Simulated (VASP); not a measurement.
# Cr (C2/m) in VASP: single point with LDA

Aim: the single point of Cr with LDA.

Everything below comes from runs of VASP 6.6.1. Logs are shortened: lines on timing, memory, paths and dates and some standing lists are left out, and cuts for length are marked.

### 1 The cell of the first run

The typed cell holds 2 atoms: a = 3.962 Å, b = 3.962 Å, c = 2.420 Å, α = 35.09°, β = 90.00°, γ = 90.00°.

### 2 Single point, LDA

File INCAR:

```
ALGO     = Fast           # electronic algorithm
EDIFF    = 1E-7           # SCF threshold, eV
ENCUT    = 520            # plane-wave cutoff, eV
ISIF     = 2              # what is computed and relaxed
ISMEAR   = 0              # smearing method
LASPH    = True           # aspherical terms in the spheres
LCHARG   = False          # write CHGCAR
LREAL    = False          # projectors in reciprocal space
LWAVE    = False          # write WAVECAR
NBANDS   = 19             # bands
NELM     = 60             # most SCF steps
PREC     = Accurate       # precision mode
SIGMA    = 0.1            # smearing width, eV
```

File KPOINTS:

```
k-points
0
Gamma
  9 9 24
```

File POSCAR:

```
Cr
1.0
    3.9621891203      0.0000000000      0.0000000000
    0.0000000000      3.9621889518     -0.0011554563
    0.0000000000      1.9806902388      1.3904779542
Cr
2
Direct
    0.5000000000      0.5000000000      0.0000000000
    0.0000000000      0.0000000000      0.0000000000
```

Potentials or basis: VASP PAW LDA potentials, release 64 (Cr_pv).

On the command line:

```console
cat potpaw_LDA.64/Cr_pv/POTCAR > POTCAR
mpirun -np 1 vasp_std > vasp.out
```

OUTCAR:

```text
EDIFF = 1E-7
   ENCUT = 520
   ISIF = 2
   ISMEAR = 0
   LASPH = True
   LREAL = False
   NELM = 60
   PREC = Accurate

 ion  position               nearest neighbor table
   1  0.500  0.500  0.000-   2 2.42   2 2.42   2 2.42   2 2.42   2 2.80   2 2.80   2 2.80   2 2.80

   2  0.000  0.000  0.000-   1 2.42   1 2.42   1 2.42   1 2.42   1 2.80   1 2.80   1 2.80   1 2.80

  LATTYP: Found a simple monoclinic cell.
 ALAT       =     2.4200336285
 B/A-ratio  =     1.6372454802
 C/A-ratio  =     1.0005477768
 COS(beta)  =    -0.3395524555

  Lattice vectors:

 A1 = (   0.0000000000,   1.9806902388,   1.3904779542)
 A2 = (  -3.9621891203,   0.0000000000,   0.0000000000)
 A3 = (   0.0000000000,  -1.9814987130,   1.3916334105)

Analysis of symmetry for initial positions (statically):
=====================================================================
 Subroutine PRICEL returns following result:

  LATTYP: Found a base centered monoclinic cell.
 ALAT       =     2.7821114822
 B/A-ratio  =     1.4241661938
 C/A-ratio  =     0.8698550162
 COS(beta)  =    -0.5743318175

  Lattice vectors:

 A1 = (   1.9810945602,   0.0004042371,  -1.3910556824)
 A2 = (  -1.9810945602,   0.0004042371,  -1.3910556824)
 A3 = (   0.0000000000,   1.9806902388,   1.3904779542)

   2 primitive cells build up your supercell.

 Routine SETGRP: Setting up the symmetry group for a
 simple monoclinic supercell.

 Subroutine GETGRP returns: Found  4 space group operations
 (whereof  4 operations were pure point group operations)
 out of a pool of  4 trial point group operations.

The static configuration has the point symmetry C_2h.

Analysis of symmetry for dynamics (positions and initial velocities):
=====================================================================
 Subroutine PRICEL returns following result:

  LATTYP: Found a base centered monoclinic cell.
 ALAT       =     2.7821114822
 B/A-ratio  =     1.4241661938
 C/A-ratio  =     0.8698550162
 COS(beta)  =    -0.5743318175

  Lattice vectors:

 A1 = (   1.9810945602,   0.0004042371,  -1.3910556824)
 A2 = (  -1.9810945602,   0.0004042371,  -1.3910556824)
 A3 = (   0.0000000000,   1.9806902388,   1.3904779542)

[... 93 lines left out ...]
   dimension x,y,z NGXF=    60 NGYF=   60 NGZF=   36
   ions per type =               2
   NGX,Y,Z   is equivalent  to a cutoff of  12.59, 12.59, 12.37 a.u.
   NGXF,Y,Z  is equivalent  to a cutoff of  25.17, 25.17, 24.73 a.u.
 SYSTEM =  unknown system
   PREC   = accura    normal or accurate (medium, high low for compatibility)
   ISTART =      0    job   : 0-new  1-cont  2-samecut
   ICHARG =      2    charge: 1-file 2-atom 10-const
   ISPIN  =      1    spin polarized calculation?
   LNONCOLLINEAR =      F non collinear calculations
   LSORBIT =      F    spin-orbit coupling
   LASPH  =      T    aspherical Exc in radial PAW
   ENCUT  =  520.0 eV  38.22 Ry    6.18 a.u.   7.37  7.37  4.50*2*pi/ulx,y,z
   NELM   =     60;   NELMIN=  2; NELMDL= -5     # of ELM steps
   EDIFF  = 0.1E-06   stopping-criterion for ELM
   LREAL  =      F    real-space projection
   EDIFFG = 0.1E-05   stopping-criterion for IOM
   NSW    =      0    number of steps for IOM
   IBRION =     -1    ionic relax: 0-MD 1-quasi-New 2-CG
   NFREE  =      0    steps in history (QN), initial steepest desc. (CG)
   ISIF   =      2    stress and relaxation
   ISYM   =      2    0-nonsym 1-usesym 2-fastsym
   POTIM  = 0.5000    time-step for ionic-motion
   TEBEG  =    0.0;   TEEND  =   0.0 temperature during run
   PSTRESS=    0.0 pullay stress
   NELECT =      24.0000    total number of electrons
   NUPDOWN=      -1.0000    fix difference up-down
   EMIN   =  10.00;   EMAX   =-10.00  energy-range for DOS
   EFERMI =   0.00;   METHOD = LEGACY
   ISMEAR =     0;   SIGMA  =   0.10  broadening in eV -4-tet -1-fermi 0-gaus
   EFERMI_NEDOS =   21; number of points for ismear=-14 and -15
   IALGO  =     68    algorithm
   IMIX   =      4    mixing-type and parameters
     AMIX     =   0.40;   BMIX     =  1.00
     AMIX_MAG =   1.60;   BMIX_MAG =  1.00
  volume/ion in A,a.u.               =      10.92        73.69
  Fermi-wavevector in a.u.,A,eV,Ry     =   1.689430  3.192560 38.833407  2.854175
  Thomas-Fermi vector in A             =   2.771558
   LORBIT       =      0    0 simple, 1 ext, 2 COOP (PROOUT), +10 PAW based schemes
   GGA     = CA    functional components
   LHFCALC =     F    Hartree Fock is set to
   AEXX    =    0.0000 exact exchange contribution
   IVDW    =     0    specifies the selected vdW correction
   LEPSILON=     F    determine dielectric tensor
   LRPA    =     F    only Hartree local field effects (RPA)
 non-spin polarized calculation
 RMM-DIIS sequential band-by-band and
 Gauss-broadening in eV      SIGMA  =   0.10
  energy-cutoff  :      520.00
  volume of cell :       21.84
 maximum number of plane-waves:       613
 NGX is ok and might be reduce to    30
   NGX = 15   NGY = 15   NGZ =  9

 number of electron      24.0000001 magnetization

 Free energy of the ion-electron system (eV)
  ---------------------------------------------------
  ext. energy  EPLUGINS =         0.00000000
  ---------------------------------------------------
  free energy    TOTEN  =       -21.25730504 eV

  energy without entropy =      -21.25000720  energy(sigma->0) =      -21.25365612

 E-fermi :  11.6402     XC(G=0): -14.3348

 val. band max:       11.6375453035   @ k =   0.0000   0.1111   0.2083
 cond. band min:      11.6452787488   @ k =   0.1111  -0.1111   0.4583
 fundamental gap:      0.0077334453
 Fermi energy:        11.6401596227

 k-point     1 :       0.0000    0.0000    0.0000
  band No.  band energies     occupation
      1     -31.7627      2.00000
      2     -30.9742      2.00000
      3     -30.6420      2.00000
      4     -30.6367      2.00000
      5     -30.6357      2.00000
      6     -30.6283      2.00000
[... 505 lines left out ...]
      6     -30.6577      2.00000
[... 11 lines left out ...]
     18      15.9796      0.00000
     19      16.9995      0.00000

 [... further k-points ...]
[... 5 lines left out ...]
  --------------------------------------------------------------------------------------
  -------------------------------------------------------------------------------------
  Total       -0.4360662     -0.4331804     -0.0040755      0.0000000     -0.0081768      0.0000000
  in kB      -31.9924950    -31.7807795     -0.2990009      0.0000000     -0.5998992      0.0000000
  external PRESSURE =     -21.3574251 kB  Pullay stress =       0.0000000 kB

 VOLUME and BASIS-vectors are now :
 -----------------------------------------------------------------------------
  energy-cutoff  :      520.00
  volume of cell :       21.84
      direct lattice vectors                 reciprocal lattice vectors
     3.962189120  0.000000000  0.000000000     0.252385732  0.000000000  0.000000000
     0.000000000  3.962188952 -0.001155456     0.000000000  0.252280944 -0.359365930
     0.000000000  1.980690239  1.390477954     0.000000000  0.000209640  0.718878545

 POSITION                                       TOTAL-FORCE (eV/Angst)
 -----------------------------------------------------------------------------------
      1.98109      1.98109     -0.00058         0.000000      0.000000     -0.000000
      0.00000      0.00000      0.00000        -0.000000     -0.000000      0.000000
 -----------------------------------------------------------------------------------
    total drift:                                0.000000      0.000000     -0.000000

  FREE ENERGIE OF THE ION-ELECTRON SYSTEM (eV)
  ---------------------------------------------------
  free  energy   TOTEN  =       -21.2573050450 eV

  energy  without entropy=      -21.2500071974  energy(sigma->0) =      -21.25365612
```

stdout:

```text
POSCAR found type information on POSCAR Cr
 POSCAR found :  1 types and       2 ions
 scaLAPACK will be used
 LDA part: xc-table for (Slater(with rela. corr.)+CA(PZ))
 , standard interpolation
 POSCAR, INCAR and KPOINTS ok, starting setup
 FFT: planning ... GRIDC
 FFT: planning ... GRID_SOFT
 FFT: planning ... GRID
 WAVECAR not read
 entering main loop
WARNING in EDDRMM: call to ZHEGV failed, returncode =   8  4     17
WARNING in EDDRMM: call to ZHEGV failed, returncode =   6  3     18
WARNING in EDDRMM: call to ZHEGV failed, returncode =   8  4     18
WARNING in EDDRMM: call to ZHEGV failed, returncode =   8  4     18
WARNING in EDDRMM: call to ZHEGV failed, returncode =   8  4     18
WARNING in EDDRMM: call to ZHEGV failed, returncode =   8  4     18
WARNING in EDDRMM: call to ZHEGV failed, returncode =   8  4     18
WARNING in EDDRMM: call to ZHEGV failed, returncode =   6  3     18
WARNING in EDDRMM: call to ZHEGV failed, returncode =   8  4     18
WARNING in EDDRMM: call to ZHEGV failed, returncode =   8  4     18
WARNING in EDDRMM: call to ZHEGV failed, returncode =   6  3     19
WARNING in EDDRMM: call to ZHEGV failed, returncode =   8  4     19
WARNING in EDDRMM: call to ZHEGV failed, returncode =   6  3     18
WARNING in EDDRMM: call to ZHEGV failed, returncode =   6  3     19
WARNING in EDDRMM: call to ZHEGV failed, returncode =   8  4     18
WARNING in EDDRMM: call to ZHEGV failed, returncode =   6  3     19
WARNING in EDDRMM: call to ZHEGV failed, returncode =   6  3     19
WARNING in EDDRMM: call to ZHEGV failed, returncode =   6  3     18
 num prob RMM:  18    -0.212573050450E+02   -0.24462E-07   -0.27694E-07 20941   0.278E-03
```

Wall time 3.6 min (1 thread of Intel Xeon Platinum 8488C (Sapphire Rapids), shared host); peak memory 0.28 GiB.

Results:

| Item | Value |
| --- | --- |
| Free energy | -21.2573 eV |
| Pressure | -2.1 GPa |
| Band gap on the k mesh | zero (band 12 reaches 12.94 eV, above the bottom of band 13 at 10.86 eV) |

Levels at points of the mesh, in eV from the Fermi level:
```tsv
k point	band 9	band 10	band 11	band 12	band 13	band 14	band 15	band 16
(0.00, 0.00, 0.00)	-2.64	-1.06	-0.99	-0.99	1.11	1.13	1.17	1.30
(0.00, 0.00, 0.50)	-4.72	-2.64	1.13	1.30	1.49	2.65	2.65	2.66
```

Caveat: the run has no spin polarisation.
